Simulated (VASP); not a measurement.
HfSi2, 21 atoms in the cell. The cell holds a slab with vacuum, 21 atoms: a = 3.650 Å, b = 7.400 Å, c = 25.907 Å, α = 90.00°, β = 90.00°, γ = 104.28°. 

```yaml
Program: VASP 6.6.1
Task: single point
Functional: PBEsol
Potentials_or_basis: VASP PAW PBE potentials, release 64 (Hf_pv, Si)
Cutoff: 400 eV
k_mesh: 10 × 5 × 1
Occupations: gaussian, width 0.1 eV
Spin: no spin polarisation
Dipole_correction: yes
Further_INCAR_settings: ALGO = Normal; EDIFF = 1e-06; NBANDS = 79; ISYM = 0; NELMDL = -8
```

Potentials or basis: VASP PAW PBE potentials, release 64 (Hf_pv, Si).

Command:

```bash
$ cat potpaw_PBE.64/Hf_pv/POTCAR potpaw_PBE.64/Si/POTCAR > POTCAR
$ mpirun -np 1 vasp_std > vasp.out
```

Hardware: 1 thread of Oxide Virtual Turin-like Processor, on a shared host.

Question: Estimate the wall time of this run.

Answer: Run time: 55 min on 1 thread of Oxide Virtual Turin-like Processor, with other jobs on the host, peak memory 0.89 GiB. Counts: scf iterations 41, k points 26.
